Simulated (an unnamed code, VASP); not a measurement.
# GaSbTeSe2 in VASP and in the unnamed code

```
CELL_PARAMETERS angstrom
4.09004 0.00000 0.00000
-2.04502 3.54208 0.00000
0.00000 0.00000 10.61085
ATOMIC_POSITIONS crystal
Ga 0.66667 0.33333 0.38310
Sb 0.33333 0.66667 0.77521
Te 0.00000 0.00000 0.94689
Se 0.33333 0.66667 0.28727
Se 0.66667 0.33333 0.60753
```

Change from the starting cell: species swapped into the TbZnCuAs2 type (P3m1, No. 156).

Alike in both runs: functional PBE; k mesh 6 × 6 × 2; occupations gaussian, width 0.1 eV; no spin polarisation.

The unnamed code relaxed the structure, and its values are those at the end. VASP's run is a single point on that final structure, the one shown.

```csv
,VASP,unnamed code
version,VASP 6.6.1,unnamed code
potentials or method,"VASP PAW PBE potentials, release 64 (Ga_d, Sb, Te, Se)","scalar-relativistic, plane waves, PAW"
plane-wave cutoff (eV),520,420
valence electrons in the cell,36,76
```

|  | VASP | unnamed code | unnamed code less VASP |
| --- | --- | --- | --- |
| gap on the k mesh at the Fermi level (eV) | none | none | - |
| pressure (GPa) | 0.1 | 0.1 | -0.04 |
| rms of the force components (eV/Å) | 0.014 | 0.003 | -0.0113 |

A gap of «none» marks a metal or a gap that the smearing closes. The functional is the same, so the differences come from potentials, cutoffs and numerics. VASP's potentials hold 36 valence electrons a cell and the unnamed code's 76, so a difference there can come from the potentials and not from the codes.

Spin-orbit coupling is off throughout.

Cost of the runs:

|  | VASP | unnamed code |
| --- | --- | --- |
| wall time | not given | 150 s |
| run on | 1 core | 1 thread |
| processor | Intel Xeon 6975P-C (Granite Rapids) | Intel Xeon 6975P-C (Granite Rapids) |
| launch command | `mpirun -np 1 vasp_std > vasp.out` | `dft run input.yaml --threads 1 --pin off --max-ram 2560MiB --backend cpu --events-out ev --progress --plain --runs-dir out` |

Each run was timed once on a shared host, so it is rough. The unnamed code's time covers its whole relaxation, of 26 steps. The unnamed code was a development build. These times show the scale of the cost.
